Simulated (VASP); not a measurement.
In4SbAs3, 8 atoms in the cell. The structure is trigonal, space group P3m1 (No. 156). The conventional cell has a = 4.447 Å, b = 4.447 Å, c = 14.617 Å, α = 90.00°, β = 90.00°, γ = 120.00°. Within 3.6 Å of As (site symmetry 3m) lie 4 In at 2.69 to 2.71 Å. As (site symmetry 3m) has 4 In at 2.68 to 2.71 Å within 3.5 Å. As (site symmetry 3m) has 4 In at 2.69 to 2.71 Å within 3.5 Å. Sb (site symmetry 3m) has 4 In at 2.80 to 2.87 Å within 3.7 Å. In (site symmetry 3m) has 4 As at 2.69 to 2.71 Å within 3.6 Å. In (site symmetry 3m) has 1 As at 2.68 Å and 3 Sb at 2.80 Å within 3.5 Å. In (site symmetry 3m) has 4 As at 2.69 to 2.71 Å within 3.5 Å. In (site symmetry 3m) has 3 As at 2.71 Å and 1 Sb at 2.87 Å within 3.6 Å. 

* Program: VASP 6.6.1
* Task: relaxation of cell and atoms
* Functional: r2SCAN
* Potentials or basis: VASP PAW PBE potentials, release 64 (As, Sb, In_d)
* Cutoff: 600 eV
* k mesh: 6 × 6 × 2
* Occupations: fermi-dirac, width 0.02 eV
* Spin: no spin polarisation
* Dipole correction: no
* Further INCAR settings: ALGO = Normal; EDIFF = 1e-06; IBRION = 2; EDIFFG = -0.005; NSW = 80; ISIF = 3

Potentials or basis: VASP PAW PBE potentials, release 64 (As, Sb, In_d).

The run is started by

```sh
$ cat potpaw_PBE.64/As/POTCAR potpaw_PBE.64/Sb/POTCAR potpaw_PBE.64/In_d/POTCAR > POTCAR
$ cp INCAR.step1 INCAR
$ mpirun -np 1 vasp_std > vasp.out
$ cp INCAR.step2 INCAR
$ mpirun -np 1 vasp_std > vasp.out
```

Hardware: 1 thread of Oxide Virtual Turin-like Processor, with other jobs on the host.

How long does it take, and how much memory?

It took 120 min on 1 thread of Oxide Virtual Turin-like Processor (shared host), peak memory 0.57 GiB. Counts: k points 14, ion steps 7.
